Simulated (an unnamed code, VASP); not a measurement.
# AlGa3N4 in VASP and in the unnamed code

POSCAR

```
AlGa3N4
1.0
    5.0618363989      0.0000000000      0.0000174463
    0.0000000000      3.1159630917      0.0000000000
   -0.0036389629      0.0000000000      5.5591494966
Al Ga N
1 3 4
Direct
    0.0005828853      0.5000000000      0.6672982354
    0.4991712869      0.5000000000      0.3350606988
    0.4992511917      0.0000000000      0.8314570704
    0.9998609984      0.0000000000      0.1661913851
    0.1194130440      0.5000000000      0.3406010344
    0.1173310426      0.0000000000      0.8259310373
    0.6202395499      0.0000000000      0.1661937141
    0.6317500112      0.5000000000      0.6672678245
```

Contents of INCAR.step1:

```
SYSTEM = AlGa3N4
PREC = Accurate
ENCUT = 520
ISMEAR = 0
SIGMA = 0.05
LREAL = .False.
LASPH = .True.
NELM = 80
NBANDS = 41
GGA = PE
ALGO = Normal
EDIFF = 1E-4
LWAVE = .True.
LCHARG = .False.
```

File INCAR.step2:

```
SYSTEM = AlGa3N4
PREC = Accurate
ENCUT = 520
EDIFF = 1E-6
ISMEAR = 0
SIGMA = 0.05
LREAL = .False.
LASPH = .True.
NELM = 80
ALGO = Normal
ISIF = 2
LWAVE = .False.
LCHARG = .True.
METAGGA = R2SCAN
LMIXTAU = .True.
LELF = .True.
LVHAR = .True.
NBANDS = 41
ISTART = 1
```

Contents of KPOINTS:

```
Automatic mesh
0
Gamma
  6 8 4
  0 0 0
```

Input for the unnamed code:

```yaml
crystal:
  lattice:
    - [5.0618363989, 0.0, 1.74463e-05]
    - [0.0, 3.1159630917, 0.0]
    - [-0.0036389629, 0.0, 5.5591494966]
  atoms:
    - { symbol: Al, position: [0.0005828853, 0.5, 0.6672982354] }
    - { symbol: Ga, position: [0.4991712869, 0.5, 0.3350606988] }
    - { symbol: Ga, position: [0.4992511917, 0.0, 0.8314570704] }
    - { symbol: Ga, position: [0.9998609984, 0.0, 0.1661913851] }
    - { symbol: "N", position: [0.119413044, 0.5, 0.3406010344] }
    - { symbol: "N", position: [0.1173310426, 0.0, 0.8259310373] }
    - { symbol: "N", position: [0.6202395499, 0.0, 0.1661937141] }
    - { symbol: "N", position: [0.6317500112, 0.5, 0.6672678245] }
basis:
  ecutwfc: 500
kpoints:
  mp_grid: { grid: [6, 8, 4] }
hamiltonian:
  xc: r2scan
scf:
  occupations: { method: gaussian, width: 0.05 }
output:
  forces: true
  stress: true
  eigenvalues: true
```

Change from the starting cell: strain -0.015 along x and y, +0.015 along z, atoms carried along.

Alike in both runs: task single point; functional r2SCAN; k mesh 6 × 8 × 4; occupations gaussian, width 0.05 eV; no spin polarisation.

|  | VASP | unnamed code |
| --- | --- | --- |
| version | VASP 6.6.1 | unnamed code |
| potentials or method | VASP PAW PBE potentials, release 64 (Al, Ga_d, N) | scalar-relativistic, plane waves, PAW |
| plane-wave cutoff (eV) | 520 | 500 |
| valence electrons in the cell | 62 | 62 |

The unnamed code gave:

- gap on the k mesh at the Fermi level (eV): 2.95
- least direct gap on the mesh (eV): 2.95
- pressure (GPa): 3.3
- traceless stress, the component that is largest in VASP (GPa): -7.13
- rms of the force components (eV/Å): 0.183

Problem. Estimate VASP's values.

Solution. gap on the k mesh at the Fermi level (eV): 2.95; least direct gap on the mesh (eV): 2.95; pressure (GPa): 4.1; traceless stress, the component that is largest in VASP (GPa): -7.17; rms of the force components (eV/Å): 0.192.

VASP's potentials were made for PBE, not for r2SCAN. Atom by atom the forces differ by 0.031 eV/Å (rms over components). The functional is the same, so the differences come from potentials, cutoffs and numerics.

Cost of the runs:

|  | VASP | unnamed code |
| --- | --- | --- |
| wall time | not given | 7.2 s |
| run on | 1 core | 2 threads |
| processor | AMD EPYC 9R45 (Zen 5) | AMD EPYC 9R45 (Zen 5) |
| launch command | `mpirun -np 1 vasp_std > vasp.out` | `dft run input.yaml --threads 2 --pin off --max-ram 5120MiB --backend cpu --events-out ev --progress --plain --runs-dir out` |

Each time is that of a single run on a shared host, so it is rough. A run may also have computed things that aren't shown. The unnamed code was a development build. These times show the scale of the cost.
